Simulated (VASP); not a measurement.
Al2H: single point with PBE

Crystal: Al2H.

```
CELL_PARAMETERS angstrom
4.27778 0.00000 0.00000
-2.13889 3.70466 0.00000
0.00000 0.00000 2.61709
ATOMIC_POSITIONS crystal
Al 0.00000 0.00000 0.50000
Al 0.33333 0.66667 0.00000
H 0.66667 0.33333 0.50000
```

The cell was generated, and may not be a known phase.

```yaml
Program: VASP 6.6.1
Task: single point
Functional: PBE
Potentials_or_basis: VASP PAW PBE potentials, release 64 (Al, H)
Cutoff: 520 eV
k_mesh: 6 × 6 × 6
Occupations: gaussian, width 0.1 eV
Spin: no spin polarisation
Dipole_correction: no
Further_INCAR_settings: ALGO = Normal; EDIFF = 1e-07; NBANDS = 10
```

```
Pressure               : -1.3 GPa
Band gap on the k mesh : zero (an odd number of electrons rules out a gap without spin polarisation)
```

Stress tensor (GPa, compression positive):
```
-4.45  0.00  0.00
 0.00 -4.45  0.00
 0.00  0.00  4.92
```

Levels at points of the mesh, in eV from the Fermi level:
```tsv
k point	band 1	band 2	band 3	band 4	band 5	band 6	band 7	band 8	band 9
(0.00, 0.00, 0.00)	-10.41	-1.00	-1.00	-0.76	-0.17	1.63	1.63	10.03	11.08
(0.50, 0.00, 0.00)	-8.10	-7.44	-2.74	-2.45	5.61	7.96	8.17	8.24	10.61
(0.00, 0.00, 0.50)	-5.69	-4.73	1.72	3.91	3.91	3.96	3.96	5.05	5.85
(0.50, 0.00, 0.50)	-3.51	-3.05	-2.80	-1.23	1.48	2.43	2.66	4.71	9.74
```

It took 5 s on 1 thread of Intel(R) Xeon(R) Platinum 8559C (Emerald Rapids) (shared host), peak memory 0.15 GiB.

Caveat: the k points lie up to 0.40 Å⁻¹ apart, too coarse for converged energies and pressures of a metal.
